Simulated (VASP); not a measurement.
Set up this calculation in VASP 6.6.1, as the native input.

```yaml
Task: single point
Functional: PBE
Potentials_or_basis: VASP PAW PBE potentials, release 64 (K_sv, H)
Cutoff: 400 eV
k_mesh: 2 × 2 × 2, shifted
Occupations: gaussian, width 0.1 eV
Spin: no spin polarisation
Dipole_correction: no
Further_INCAR_settings: ALGO = Normal; EDIFF = 1e-06; NBANDS = 86
```

The structure of K16H (a cell with a defect) lies in POSCAR:

```
K16H
1.0
   10.5652584730      0.0000000000      0.0000000000
    0.0000000000     10.5652584730      0.0000000000
    0.0000000000      0.0000000000     10.5652584730
K H
16 1
Direct
    0.0345784006     -0.0016805822      0.0009637682
    0.4651919915     -0.0017147343      0.0009660371
   -0.0139398623      0.5178715040      0.0012020159
    0.0130440225      0.0119807806      0.5009223553
    0.2498694131      0.2492937124      0.2164422739
    0.5136623296      0.5178963560      0.0012069573
    0.4866692023      0.0119602543      0.5009186632
    0.7498464370      0.2372536872      0.2369321025
   -0.0066013770      0.4796112586      0.5008430881
    0.2498461830      0.7315986556      0.2660146603
    0.2498709886      0.2501201293      0.7845810420
    0.5063153010      0.4796308366      0.5008399431
    0.7498642146      0.7681635182      0.2583490991
    0.7498419695      0.2374567880      0.7650562482
    0.2498496377      0.7315853122      0.7362097508
    0.7498599792      0.7679835900      0.7437036584
    0.2498518635      0.1246422123      0.0002977888
```

This cell differs from its parent crystal: with an interstitial atom, then relaxed in part.

One way to write it, as run:

INCAR

```
SYSTEM = K16H
PREC     = Accurate       ! precision mode
ENCUT    = 400            ! plane-wave cutoff, eV
EDIFF    = 1E-6           ! SCF threshold, eV
ISMEAR   = 0              ! smearing method
SIGMA    = 0.1            ! smearing width, eV
LREAL    = .False.        ! projectors in reciprocal space
LASPH    = .True.         ! aspherical terms in the spheres
NELM     = 120            ! most SCF steps
ALGO     = Normal         ! electronic algorithm
ISIF     = 2              ! what is computed and relaxed
LWAVE    = .False.        ! write WAVECAR
LCHARG   = .False.        ! write CHGCAR
GGA      = PE             ! functional
NBANDS   = 86             ! bands
GGA_COMPAT= .False.
```

KPOINTS

```
Automatic mesh
0
Gamma
  2 2 2
  0.5 0.5 0.5
```

Potentials or basis: VASP PAW PBE potentials, release 64 (K_sv, H).

Command:

```bash
$ cat potpaw_PBE.64/K_sv/POTCAR potpaw_PBE.64/H/POTCAR > POTCAR
$ mpirun -np 1 vasp_std > vasp.out
```

Results of the run:

| Quantity | Value |
| --- | --- |
| Pressure | 0.0 GPa |
| Largest force | 0.007 eV/Å |
| Band gap on the k mesh | zero (an odd number of electrons rules out a gap without spin polarisation) |

Caveat: the cell differs from its parent crystal (with an interstitial atom, then relaxed in part).

Wall time 4.5 min on 1 thread of Intel(R) Xeon(R) 6975P-C (Granite Rapids), on a shared host, peak memory 0.73 GiB.
